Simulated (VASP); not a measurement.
# Mg4Si2Pt (a cell with a defect) in VASP: single point with slater exchange, lyp correlation

Aim: the single point of Mg4Si2Pt (a cell with a defect) with slater exchange, lyp correlation.

Everything below comes from runs of VASP 6.6.1. Logs are shortened: lines on timing, memory, paths and dates and some standing lists are left out, and cuts for length are marked.

### Step 1. The cell of the first run

The cell holds a defect, 7 atoms: a = 4.398 Å, b = 4.404 Å, c = 8.773 Å, α = 89.93°, β = 89.72°, γ = 59.62°.

### Step 2. Single point, slater exchange, lyp correlation

Contents of INCAR:

```
SYSTEM = Mg4Si2Pt
ALGO = Normal
EDIFF = 1E-6
ENCUT = 520
GGA = LIBXC
GGA_COMPAT = .False.
ISIF = 2
ISMEAR = 0
LASPH = .True.
LCHARG = .True.
LELF = .True.
LIBXC1 = LDA_X
LIBXC2 = GGA_C_LYP
LREAL = .False.
LVHAR = .True.
LWAVE = .False.
NBANDS = 22
NELM = 120
PREC = Accurate
SIGMA = 0.2577
```

Contents of KPOINTS:

```
Automatic mesh
0
Gamma
  5 5 2
  0 0.5 0.5
```

Contents of POSCAR:

```
Mg4Si2Pt
1.0
    2.1847580000      3.8169850000      0.0106370000
   -2.1912170000      3.8207140000      0.0025730000
    0.0161920000      0.0153140000      8.7728820000
Mg Pt Si
4 1 2
Direct
    0.2896360000      0.3809260000      0.5586680000
    0.6550640000      0.6935210000      0.0631150000
    0.3356970000      0.3153040000      0.9427310000
    0.6805560000      0.6975920000      0.4339750000
    0.6884050000      0.6948990000      0.7445580000
    0.0291630000      0.0165490000      0.2356690000
    0.0308940000      0.9918960000      0.7263560000
```

Potentials or basis: VASP PAW PBE potentials, release 64 (Mg, Pt, Si).

Command:

```bash
cat potpaw_PBE.64/Mg/POTCAR potpaw_PBE.64/Pt/POTCAR potpaw_PBE.64/Si/POTCAR > POTCAR
mpirun -np 1 vasp_std > vasp.out
```

OUTCAR:

```text
SYSTEM = Mg4Si2Pt
   EDIFF = 1E-6
   ENCUT = 520
   GGA = LIBXC
   ISIF = 2
   ISMEAR = 0
   LASPH = .True.
   LREAL = .False.
   NELM = 120
   PREC = Accurate

 ion  position               nearest neighbor table
   1  0.290  0.381  0.559-   4 2.56   7 2.76   5 2.80   4 2.82   7 2.89   4 2.92   5 3.09   7 3.18
                             5 3.18   3 3.38
   2  0.655  0.694  0.063-   3 2.59   3 2.79   5 2.80   6 2.81   3 2.87   6 2.99   6 3.07   4 3.26

   3  0.336  0.315  0.943-   2 2.59   2 2.79   2 2.87   5 2.93   5 3.02   7 3.06   7 3.20   7 3.24
                             5 3.29   1 3.38
   4  0.681  0.698  0.434-   1 2.56   5 2.73   1 2.82   1 2.92   6 3.03   6 3.08   6 3.12   2 3.26

   5  0.688  0.695  0.745-   7 2.45   7 2.51   7 2.68   4 2.73   2 2.80   1 2.80   3 2.93   3 3.02
                             1 3.09   1 3.18   3 3.29
   6  0.029  0.017  0.236-   2 2.81   2 2.99   4 3.03   2 3.07   4 3.08   4 3.12
   7  0.031  0.992  0.726-   5 2.45   5 2.51   5 2.68   1 2.76   1 2.89   3 3.06   1 3.18   3 3.20
                             3 3.24

  LATTYP: Found a triclinic cell.
 ALAT       =     4.3980285532
 B/A-ratio  =     1.0014630224
 C/A-ratio  =     1.9947370061
 COS(alpha) =     0.0011801993
 COS(beta)  =     0.0048504155
 COS(gamma) =     0.5057240124

  Lattice vectors:

 A1 = (   2.1847580000,   3.8169850000,   0.0106370000)
 A2 = (  -2.1912170000,   3.8207140000,   0.0025730000)
 A3 = (   0.0161920000,   0.0153140000,   8.7728820000)

Analysis of symmetry for initial positions (statically):
=====================================================================
 Subroutine PRICEL returns:
 Original cell was already a primitive cell.

 Routine SETGRP: Setting up the symmetry group for a
 triclinic supercell.

 Subroutine GETGRP returns: Found  1 space group operations
 (whereof  1 operations were pure point group operations)
 out of a pool of  2 trial point group operations.

The static configuration has the point symmetry C_1 .

Analysis of symmetry for dynamics (positions and initial velocities):
=====================================================================
 Subroutine PRICEL returns:
 Original cell was already a primitive cell.

 Routine SETGRP: Setting up the symmetry group for a
 triclinic supercell.

 Subroutine GETGRP returns: Found  1 space group operations
 (whereof  1 operations were pure point group operations)
 out of a pool of  2 trial point group operations.

The dynamic configuration has the point symmetry C_1 .

 Subroutine INISYM returns: Found  1 space group operations
 (whereof  1 operations are pure point group operations),
 and found     1 'primitive' translations

----------------------------------------------------------------------------------------

                                     Primitive cell

  volume of cell :     146.6042

  direct lattice vectors                    reciprocal lattice vectors
     2.184758000  3.816985000  0.010637000     0.228633438  0.131123960 -0.000650877
    -2.191217000  3.820714000  0.002573000    -0.228409450  0.130735991  0.000193359
     0.016192000  0.015314000  8.772882000    -0.000210225 -0.000197330  0.113988359

  length of vectors
     4.398028553  4.404462967  8.772910309     0.263566245  0.263178293  0.113988724

  position of ions in fractional coordinates (direct lattice)
     0.289636000  0.380926000  0.558668000
     0.655064000  0.693521000  0.063115000
     0.335697000  0.315304000  0.942731000
     0.680556000  0.697592000  0.433975000
     0.688405000  0.694899000  0.744558000
     0.029163000  0.016549000  0.235669000
     0.030894000  0.991896000  0.726356000

  ion indices of the primitive-cell ions
   primitive index   ion index
                 1           1
                 2           2
                 3           3
                 4           4
                 5           5
                 6           6
                 7           7

----------------------------------------------------------------------------------------

 KPOINTS: Automatic mesh

Automatic generation of k-mesh.
 Grid dimensions read from file:
 generate k-points for:    5    5    2

 Generating k-lattice:

  Cartesian coordinates                     Fractional coordinates (reciprocal lattice)
     0.045726688  0.026224792 -0.000130175     0.200000000 -0.000000000  0.000000000
    -0.045681890  0.026147198  0.000038672     0.000000000  0.200000000 -0.000000000
    -0.000105112 -0.000098665  0.056994180     0.000000000 -0.000000000  0.500000000

  Length of vectors
     0.052713249  0.052635659  0.056994362

  Shift w.r.t. Gamma in fractional coordinates (k-lattice)
     0.000000000  0.500000000  0.500000000

 Subroutine IBZKPT returns following result:
 ===========================================

 Found     25 irreducible k-points:

 Following reciprocal coordinates:
            Coordinates               Weight
  0.000000  0.100000  0.250000      2.000000
  0.200000  0.100000  0.250000      2.000000
  0.400000  0.100000  0.250000      2.000000
 -0.400000  0.100000  0.250000      2.000000
 -0.200000  0.100000  0.250000      2.000000
 -0.000000  0.300000  0.250000      2.000000
[... 16 lines left out ...]
  0.400000 -0.100000  0.250000      2.000000
 -0.400000 -0.100000  0.250000      2.000000
   k-points           NKPTS =     25   k-points in BZ     NKDIM =     25   number of bands    NBANDS=     22
   number of dos      NEDOS =    301   number of ions     NIONS =      7
   total plane-waves  NPLWV =  90720
   dimension x,y,z NGX =    36 NGY =   36 NGZ =   70
   dimension x,y,z NGXF=    72 NGYF=   72 NGZF=  140
   ions per type =               4   1   2
   NGX,Y,Z   is equivalent  to a cutoff of  13.61, 13.59, 13.26 a.u.
   NGXF,Y,Z  is equivalent  to a cutoff of  27.22, 27.18, 26.53 a.u.
 SYSTEM =  Mg4Si2Pt
   PREC   = accura    normal or accurate (medium, high low for compatibility)
   ISTART =      0    job   : 0-new  1-cont  2-samecut
   ICHARG =      2    charge: 1-file 2-atom 10-const
   ISPIN  =      1    spin polarized calculation?
   LNONCOLLINEAR =      F non collinear calculations
   LSORBIT =      F    spin-orbit coupling
   LASPH  =      T    aspherical Exc in radial PAW
   ENCUT  =  520.0 eV  38.22 Ry    6.18 a.u.   8.18  8.19 16.31*2*pi/ulx,y,z
   NELM   =    120;   NELMIN=  2; NELMDL= -5     # of ELM steps
   EDIFF  = 0.1E-05   stopping-criterion for ELM
   LREAL  =      F    real-space projection
   EDIFFG = 0.1E-04   stopping-criterion for IOM
   NSW    =      0    number of steps for IOM
   IBRION =     -1    ionic relax: 0-MD 1-quasi-New 2-CG
   NFREE  =      0    steps in history (QN), initial steepest desc. (CG)
   ISIF   =      2    stress and relaxation
   ISYM   =      2    0-nonsym 1-usesym 2-fastsym
   POTIM  = 0.5000    time-step for ionic-motion
   TEBEG  =    0.0;   TEEND  =   0.0 temperature during run
   PSTRESS=    0.0 pullay stress
   NELECT =      26.0000    total number of electrons
   NUPDOWN=      -1.0000    fix difference up-down
   EMIN   =  10.00;   EMAX   =-10.00  energy-range for DOS
   EFERMI =   0.00;   METHOD = LEGACY
   ISMEAR =     0;   SIGMA  =   0.26  broadening in eV -4-tet -1-fermi 0-gaus
   EFERMI_NEDOS =   21; number of points for ismear=-14 and -15
   IALGO  =     38    algorithm
   IMIX   =      4    mixing-type and parameters
     AMIX     =   0.40;   BMIX     =  1.00
     AMIX_MAG =   1.60;   BMIX_MAG =  1.00
  volume/ion in A,a.u.               =      20.94       141.33
  Fermi-wavevector in a.u.,A,eV,Ry     =   0.919780  1.738131 11.510453  0.845994
  Thomas-Fermi vector in A             =   2.045012
   LORBIT       =      0    0 simple, 1 ext, 2 COOP (PROOUT), +10 PAW based schemes
   GGA     = LIBXC    functional components
   LHFCALC =     F    Hartree Fock is set to
   AEXX    =    0.0000 exact exchange contribution
   IVDW    =     0    specifies the selected vdW correction
   LEPSILON=     F    determine dielectric tensor
   LRPA    =     F    only Hartree local field effects (RPA)
 non-spin polarized calculation
 Gauss-broadening in eV      SIGMA  =   0.26
  energy-cutoff  :      520.00
  volume of cell :      146.60
 maximum number of plane-waves:      3960
 NGX is ok and might be reduce to    36
   NGX = 17   NGY = 17   NGZ = 33

 number of electron      26.0000001 magnetization

 Free energy of the ion-electron system (eV)
  ---------------------------------------------------
  ext. energy  EPLUGINS =         0.00000000
  ---------------------------------------------------
  free energy    TOTEN  =       -28.07634257 eV

  energy without entropy =      -27.95642530  energy(sigma->0) =      -28.01638393

 E-fermi :   4.5832     XC(G=0):  -9.0823

 val. band max:        4.5823273028   @ k =  -0.0000  -0.3000   0.2500
 cond. band min:       4.5861837777   @ k =  -0.4000  -0.3000   0.2500
 fundamental gap:      0.0038564750
 Fermi energy:         4.5832015213

 k-point     1 :       0.0000    0.1000    0.2500
  band No.  band energies     occupation
      1      -5.3051      2.00000
      2      -3.2727      2.00000
      3      -0.7971      2.00000
      4      -0.4297      2.00000
      5      -0.2268      2.00000
      6       0.1864      2.00000
[... 14 lines left out ...]
     21       8.4724      0.00000
     22       9.0915      0.00000

 k-point     2 :       0.2000    0.1000    0.2500
  band No.  band energies     occupation
      1      -5.0911      2.00000
      2      -3.1153      2.00000
      3      -0.7381      2.00000
      4      -0.5338      2.00000
      5      -0.1507      2.00000
      6       0.1764      2.00000
[... 14 lines left out ...]
     21       8.8735      0.00000
     22       9.2633      0.00000

 k-point     3 :       0.4000    0.1000    0.2500
  band No.  band energies     occupation
      1      -4.2174      2.00000
      2      -2.4426      2.00000
      3      -1.1925      2.00000
      4      -0.3237      2.00000
      5       0.1461      2.00000
      6       0.4142      2.00000
[... 14 lines left out ...]
     21       8.8602      0.00000
     22       9.8381      0.00000

 k-point     4 :      -0.4000    0.1000    0.2500
  band No.  band energies     occupation
      1      -3.8321      2.00000
      2      -2.1285      2.00000
      3      -1.4229      2.00000
      4      -0.3108      2.00000
      5       0.2137      2.00000
      6       0.3595      2.00000
[... 14 lines left out ...]
     21       8.7234      0.00000
     22       9.5378      0.00000

 k-point     5 :      -0.2000    0.1000    0.2500
  band No.  band energies     occupation
      1      -4.7429      2.00000
      2      -2.8234      2.00000
      3      -0.8625      2.00000
      4      -0.4609      2.00000
      5      -0.0004      2.00000
      6       0.2869      2.00000
[... 14 lines left out ...]
     21       8.9277      0.00000
     22       9.2724      0.00000

 k-point     6 :      -0.0000    0.3000    0.2500
  band No.  band energies     occupation
      1      -4.6341      2.00000
      2      -2.7034      2.00000
      3      -1.0316      2.00000
      4      -0.2847      2.00000
      5       0.1611      2.00000
      6       0.2227      2.00000
[... 14 lines left out ...]
     21       9.1030      0.00000
     22       9.7729      0.00000

 k-point     7 :       0.2000    0.3000    0.2500
  band No.  band energies     occupation
      1      -4.7441      2.00000
      2      -2.8354      2.00000
      3      -1.0114      2.00000
      4      -0.4115      2.00000
      5       0.1166      2.00000
      6       0.2813      2.00000
[... 324 lines left out ...]
      6       0.2735      2.00000
[... 14 lines left out ...]
     21       9.0695      0.00000
     22       9.1556      0.00000

 k-point    21 :      -0.0000   -0.1000    0.2500
  band No.  band energies     occupation
      1      -5.3052      2.00000
      2      -3.2724      2.00000
      3      -0.7934      2.00000
      4      -0.4294      2.00000
      5      -0.2265      2.00000
      6       0.1686      2.00000
[... 14 lines left out ...]
     21       8.3628      0.00000
     22       8.9706      0.00000

 k-point    22 :       0.2000   -0.1000    0.2500
  band No.  band energies     occupation
      1      -4.7436      2.00000
      2      -2.8202      2.00000
      3      -0.8765      2.00000
      4      -0.4096      2.00000
      5      -0.0031      2.00000
      6       0.2157      2.00000
[... 14 lines left out ...]
     21       8.9954      0.00000
     22       9.2059      0.00000

 k-point    23 :       0.4000   -0.1000    0.2500
  band No.  band energies     occupation
      1      -3.8328      2.00000
      2      -2.1239      2.00000
      3      -1.4275      2.00000
      4      -0.2913      2.00000
      5       0.1738      2.00000
      6       0.3575      2.00000
[... 14 lines left out ...]
     21       8.8193      0.00000
     22       9.5566      0.00000

 k-point    24 :      -0.4000   -0.1000    0.2500
  band No.  band energies     occupation
      1      -4.2163      2.00000
      2      -2.4479      2.00000
      3      -1.1829      2.00000
      4      -0.3760      2.00000
      5       0.1814      2.00000
      6       0.4271      2.00000
[... 14 lines left out ...]
     21       8.9593      0.00000
     22       9.8074      0.00000

 [... further k-points ...]
[... 5 lines left out ...]
  --------------------------------------------------------------------------------------
  -------------------------------------------------------------------------------------
  Total       -4.1912138     -7.5256311     -9.4476367     -0.3940888      0.0547071      0.4582620
  in kB      -45.8040457    -82.2445155   -103.2493217     -4.3068342      0.5978714      5.0081566
  external PRESSURE =     -77.0992943 kB  Pullay stress =       0.0000000 kB

 VOLUME and BASIS-vectors are now :
 -----------------------------------------------------------------------------
  energy-cutoff  :      520.00
  volume of cell :      146.60
      direct lattice vectors                 reciprocal lattice vectors
     2.184758000  3.816985000  0.010637000     0.228633438  0.131123960 -0.000650877
    -2.191217000  3.820714000  0.002573000    -0.228409450  0.130735991  0.000193359
     0.016192000  0.015314000  8.772882000    -0.000210225 -0.000197330  0.113988359

 POSITION                                       TOTAL-FORCE (eV/Angst)
 -----------------------------------------------------------------------------------
     -0.19286      2.56950      4.90519         0.970365      0.478654      1.060251
     -0.08748      5.15108      0.56245         0.637874     -0.315191      1.184822
      0.05778      2.50047      8.27485        -0.500762      0.414204     -1.282573
     -0.03470      5.26962      3.81625        -0.545788     -0.501847     -1.501209
     -0.00662      5.29404      6.54103         0.096724     -0.369084     -0.060453
      0.03127      0.17815      2.06785        -0.126487      0.037306      0.064121
     -2.09420      3.91880      6.37512        -0.531925      0.255958      0.535040
 -----------------------------------------------------------------------------------
    total drift:                               -0.000003     -0.000446     -0.000128

  FREE ENERGIE OF THE ION-ELECTRON SYSTEM (eV)
  ---------------------------------------------------
  free  energy   TOTEN  =       -28.0763425693 eV

  energy  without entropy=      -27.9564252999  energy(sigma->0) =      -28.01638393
```

Run time: 1.7 min. Hardware: 1 thread of AMD EPYC 7R43 (Zen 3), shared host; peak memory 0.29 GiB.

What came out:

```yaml
Free_energy: -28.0763 eV
Pressure: -7.7 GPa
Largest_force: 1.674 eV/Å
Band_gap_on_the_k_mesh: zero (bands 13 and 14 overlap by 1.20 eV)
```

Forces in eV/Å, atoms in the order of the input:
```
Mg   0.970  0.479  1.060
Mg   0.638 -0.315  1.185
Mg  -0.501  0.414 -1.283
Mg  -0.546 -0.502 -1.501
Pt   0.097 -0.369 -0.060
Si  -0.126  0.037  0.064
Si  -0.532  0.256  0.535
```

Caveat: the PAW data sets were made with another functional, which shifts forces and pressure a little; spin-orbit coupling is left out, which moves the levels of the heavy elements.
